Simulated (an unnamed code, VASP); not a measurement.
Bi3Os in VASP and in the unnamed code

```xyz
4
Lattice="4.6907 0.0000 0.0000 0.0000 4.6907 0.0000 0.0000 0.0000 4.6907" Properties=species:S:1:pos:R:3 pbc="T T T"
Bi    0.0000    2.3453    2.3453
Bi    2.3453    0.0000    2.3453
Bi    2.3453    2.3453    0.0000
Os    0.0000    0.0000    0.0000
```

Alike in both runs: task relaxation of cell and atoms; functional PBE; k mesh 10 × 10 × 10; occupations gaussian, width 0.1 eV; no spin polarisation.

|  | VASP | unnamed code |
| --- | --- | --- |
| version | VASP 6.6.1 | unnamed code |
| potentials or method | VASP PAW PBE potentials, release 64 (Bi_d, Os) | scalar-relativistic, plane waves, PAW |
| plane-wave cutoff (eV) | 600 | 420 |
| valence electrons in the cell | 53 | 61 |

```csv
,VASP,unnamed code,unnamed code less VASP
"gap on the k mesh at the Fermi level, each at its own relaxed structure (eV)",none,none,-
relaxed volume (Å³/atom),25.48,25.50,+0.012
relaxed length of the cell vector where the two differ most in proportion (Å),4.671,4.672,+0.0007
```

A gap of «none» marks a metal or a gap that the smearing closes. VASP's potentials hold 53 valence electrons a cell and the unnamed code's 61, so a difference there can come from the potentials and not from the codes.

Spin-orbit coupling is off throughout.

Run times:

- unnamed code: 96 s of wall time on 1 thread of an Intel Xeon at 2.7 GHz, started by `dft run input.yaml --threads 1 --pin off --max-ram 2560MiB --backend cpu --events-out ev --progress --plain --runs-dir out`.

Each time is that of a single run on a host shared with other jobs, which can slow it. The unnamed code's time covers its whole relaxation, of 4 steps. The unnamed code was a development build. These times show the scale of the cost.
